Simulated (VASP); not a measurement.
The system is Mg3Cd2Te3.

```
Mg Cd Te
1.0
     4.65139    0.00000    0.00000
     0.00000    4.67379    0.00000
     0.00000    0.00000    9.14875
Mg Cd Te
3 2 3
Direct
  0.50000 0.50000 0.74855
  0.50000 0.50000 0.25145
  0.50000 0.00000 0.00000
  0.00000 0.00000 0.75061
  0.00000 0.00000 0.24939
  0.50000 0.00000 0.50000
  0.00000 0.50000 0.00000
  0.00000 0.50000 0.50000
```

The cell was generated, and may not be a known phase.

* Program: VASP 6.6.1
* Task: relaxation of cell and atoms
* Functional: PBE
* Potentials or basis: VASP PAW PBE potentials, release 64 (Mg, Cd, Te)
* Cutoff: 600 eV
* k mesh: 4 × 4 × 2
* Occupations: gaussian, width 0.2 eV
* Spin: no spin polarisation

At the start: pressure 1.9 GPa; volume 24.86 Å³/atom.

Task: How do energy, volume and symmetry change on relaxing?

Result: Over 25 steps the energy falls by 119.4 meV/atom and the volume is 27.71 Å³/atom (+11.5 %); space group Pmmm (No. 47, to 0.1 Å) before and after.

Step by step:
| step | energy change (eV) | largest force (eV/Å) | pressure (GPa) | volume (Å³) |
| --- | --- | --- | --- | --- |
| 1 | 0.0000 | 0.3103 | 1.93 | 198.89 |
| 2 | -0.0822 | 0.2151 | -0.01 | 207.62 |
| 3 | -0.0871 | 0.1858 | -0.60 | 210.73 |
| 4 | -0.1356 | 0.1303 | -0.63 | 210.81 |
| 5 | -0.2953 | 0.1771 | -0.60 | 210.63 |
| 6 | -0.5289 | 0.3104 | 0.23 | 208.44 |
| 7 | 0.7266 | 1.8088 | 7.95 | 197.27 |
| 8 | -0.5479 | 0.3754 | 0.52 | 207.76 |
| 9 | -0.5379 | 0.5162 | 1.09 | 206.60 |
| 10 | -0.5488 | 0.4487 | 0.80 | 207.16 |
| 11 | -0.5840 | 0.4993 | 0.75 | 208.94 |
| 12 | -0.6009 | 0.5671 | 0.83 | 210.94 |
| 13 | -0.6520 | 0.5176 | 0.42 | 213.49 |
| 14 | -0.7581 | 0.4015 | -0.76 | 221.13 |
| 15 | -0.7789 | 0.2134 | -2.42 | 236.38 |
| 16 | -0.8003 | 0.2901 | -1.75 | 229.01 |
| 17 | -0.8431 | 0.2480 | -1.58 | 228.57 |
| 18 | -0.9252 | 0.1682 | -1.00 | 227.02 |
| 19 | -0.9308 | 0.1626 | -0.72 | 226.36 |
| 20 | -0.9308 | 0.1638 | -0.78 | 226.50 |
| 21 | -0.9454 | 0.1337 | -0.45 | 224.44 |
| 22 | -0.9541 | 0.0864 | 0.09 | 221.49 |
| 23 | -0.9542 | 0.0827 | 0.14 | 221.27 |
| 24 | -0.9542 | 0.0844 | 0.12 | 221.38 |
| 25 | -0.9552 | 0.0728 | 0.09 | 221.70 |

Final structure:
```yaml
crystal:
  lattice:
    - [4.33787, 0.00000, 0.00000]
    - [0.00000, 6.30044, 0.00000]
    - [0.00000, 0.00000, 8.11199]
  atoms:
    - { symbol: Mg, position: [0.50000, 0.50000, 0.73536] }
    - { symbol: Mg, position: [0.50000, 0.50000, 0.26464] }
    - { symbol: Mg, position: [0.50000, 0.00000, 0.00000] }
    - { symbol: Cd, position: [0.00000, 0.00000, 0.75321] }
    - { symbol: Cd, position: [0.00000, 0.00000, 0.24679] }
    - { symbol: Te, position: [0.50000, 0.00000, 0.50000] }
    - { symbol: Te, position: [0.00000, 0.50000, 0.00000] }
    - { symbol: Te, position: [0.00000, 0.50000, 0.50000] }
```

Caveat: a cell axis changed by over 15 % at a fixed basis, so the end point is rough; the relaxation stopped at a loose force limit of 0.08 eV/Å, so its end isn't a converged minimum.

Cost: the PBE cell relaxation behind this (8 atoms in its input) needed 19 min (wall time) on one MPI rank of AMD EPYC 9R45 (Zen 5). Launch command: `mpirun -np 1 vasp_std > vasp.out`. The host was shared with other jobs.
